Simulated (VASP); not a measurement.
Write the native input for VASP 6.6.1 that does the following.

```
Task                   : single point
Functional             : PBE
Potentials or basis    : VASP PAW PBE potentials, release 64 (Ga_d, P)
Cutoff                 : 500 eV
k mesh                 : 8 × 8 × 8
Occupations            : gaussian, width 0.05 eV
Spin                   : no spin polarisation
Dipole correction      : no
Further INCAR settings : ALGO = Normal; EDIFF = 1e-06; NBANDS = 16
```

The structure of GaP lies in POSCAR:

```
GaP
1.0
    0.0000000000      2.6699607067      2.6699607067
    2.7525368110     -0.0825761043      2.7525368110
    2.7525368110      2.7525368110     -0.0825761043
Ga P
1 1
Direct
    0.0000000000      0.0000000000      0.0000000000
    0.7500000000      0.7500000000      0.7500000000
```

This cell differs from its parent crystal: strain -0.0600 x Voigt [0, 0, 0, 1, 0, 0].

The input as run:

INCAR

```
  PREC = Accurate
  ENCUT = 500
  EDIFF = 1E-6
  ISMEAR = 0
  SIGMA = 0.05
  LREAL = False
  LASPH = True
  NELM = 120
  ALGO = Normal
  ISIF = 2
  LWAVE = False
  LCHARG = False
  GGA = PE
  NBANDS = 16
  GGA_COMPAT = False
```

KPOINTS

```
Automatic mesh
0
Gamma
  8 8 8
```

Potentials or basis: VASP PAW PBE potentials, release 64 (Ga_d, P).

Command:

```bash
$ cat potpaw_PBE.64/Ga_d/POTCAR potpaw_PBE.64/P/POTCAR > POTCAR
$ mpirun -np 1 vasp_std > vasp.out
```

It gave:

```yaml
Pressure: 0.4 GPa
Largest_force: 0.400 eV/Å
Band_gap_on_the_k_mesh: 1.24 eV, indirect (least direct gap 1.39 eV)
```

Caveat: the cell differs from its parent crystal (strain -0.0600 x Voigt [0, 0, 0, 1, 0, 0]).

It took 81 s on 1 thread of Intel Xeon 8259CL, with other jobs on the host, peak memory 0.19 GiB.
